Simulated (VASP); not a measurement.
Write the native input for VASP 6.6.1 that does the following.

```yaml
Task: single point
Functional: revPBE
Potentials_or_basis: VASP PAW PBE potentials, release 64 (Zr_sv)
Cutoff: 520 eV
k_mesh: 13 × 13 × 4
Occupations: fermi-dirac, width 0.1 eV
Spin: no spin polarisation
Dipole_correction: no
Further_INCAR_settings: ALGO = Normal; EDIFF = 1e-06; NBANDS = 32
```

The structure of Zr lies in POSCAR:

```
Zr
1.0
    3.2419458278      0.0000000000      0.0000000000
   -1.6209729139      2.8076074445      0.0000000000
    0.0000000000      0.0000000000     10.4816143921
Zr
4
Direct
    1.0000000000      1.0000000000      0.0000000000
    0.0000000000      0.0000000000      0.5000000000
    0.3333333333      0.6666666667      0.2500000000
    0.6666666667      0.3333333333      0.7500000000
```

These files were run (other wordings do the same):

INCAR

```
SYSTEM = Zr
PREC = Accurate
ENCUT = 520
EDIFF = 1E-6
ISMEAR = -1
SIGMA = 0.1
LREAL = .False.
LASPH = .True.
NELM = 80
ALGO = Normal
ISIF = 2
LWAVE = .False.
LCHARG = .False.
GGA = RE
NBANDS = 32
```

KPOINTS

```
regular mesh
0
Gamma
  13 13 4
  0 0 0
```

Potentials or basis: VASP PAW PBE potentials, release 64 (Zr_sv).

The run is started by

```bash
$ cat potpaw_PBE.64/Zr_sv/POTCAR > POTCAR
$ mpirun -np 1 vasp_std > vasp.out
```

It gave:

* Pressure: 0.0 GPa
* Band gap on the k mesh: zero (bands 24 and 25 overlap by 1.32 eV)

Caveat: the PAW data sets were made with another functional, which shifts forces and pressure a little.

Run time: 2.9 min on 1 thread of AMD EPYC 7R43 64-Core Processor (Zen 3), on a shared host, peak memory 0.25 GiB.
